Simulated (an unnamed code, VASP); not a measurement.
**One calculation of BaO, two programs**

File INCAR:

```
ALGO = Normal ; EDIFF = 1E-8
ENCUT = 520 ; GGA_COMPAT = F
ISIF = 2 ; ISMEAR = -1
LASPH = T ; LCHARG = F
LEFG = T ; LREAL = F
LWAVE = F ; NBANDS = 15
NELM = 120 ; PREC = Accurate
SIGMA = 0.02
```

Contents of KPOINTS:

```
k-points
0
Gamma
  8 8 8
```

Contents of POSCAR:

```
BaO
1.0
    0.0000000000      2.6938617990      2.6938617990
    2.6938617990      0.0000000000      2.6938617990
    2.6938617990      2.6938617990      0.0000000000
Ba O
1 1
Direct
    0.0000000000      0.0000000000      0.0000000000
    0.5000000000      0.5000000000      0.5000000000
```

Input for the unnamed code:

```yaml
crystal:
  lattice:
    - [0.0, 2.693861799, 2.693861799]
    - [2.693861799, 0.0, 2.693861799]
    - [2.693861799, 2.693861799, 0.0]
  atoms:
    - { symbol: Ba, position: [0.0, 0.0, 0.0] }
    - { symbol: O, position: [0.5, 0.5, 0.5] }
kpoints:
  mp_grid: { grid: [8, 8, 8] }
scf:
  occupations: { method: fermi_dirac, width: 0.02 }
hamiltonian:
  xc: lda
  pseudopotentials: { kind: all_electron, datasets: crystal }
output:
  forces: true
  stress: true
  eigenvalues: true
  efg: { contact_densities: true }
```

Change from the starting cell: volume scaled by 0.94, crystal datasets.

Alike in both runs: task electric field gradients; functional LDA; k mesh 8 × 8 × 8; occupations fermi-dirac, width 0.02 eV; no spin polarisation.

|  | VASP | unnamed code |
| --- | --- | --- |
| version | VASP 6.6.1 | unnamed code |
| potentials or method | VASP PAW LDA potentials, release 64 (Ba_sv, O), cutoff 520 eV | all-electron PAW with datasets made for the crystal, scalar-relativistic |

```csv
,VASP,unnamed code,unnamed code less VASP
gap on the k mesh at the Fermi level (eV),1.48,1.57,+0.092
pressure (GPa),4.9,2.3,-2.53
```

LDA's correlation is that of Perdew and Zunger in VASP and of Perdew and Wang (1992) in the unnamed code. The unnamed code ran all-electron here, and VASP with PAW potentials.

Neither program's run includes spin-orbit coupling.

How long it took:

- unnamed code: 5.2 s of wall time on 1 thread of an Intel Xeon Platinum 8488C (Sapphire Rapids), started by `dft run input.yaml --threads 1 --pin off --max-ram 3072MiB --backend cpu --events-out ev --progress --plain --runs-dir out`.

Each run was timed once on a host shared with other jobs, which can slow it. A run may also have computed things that aren't shown. The unnamed code was a development build.
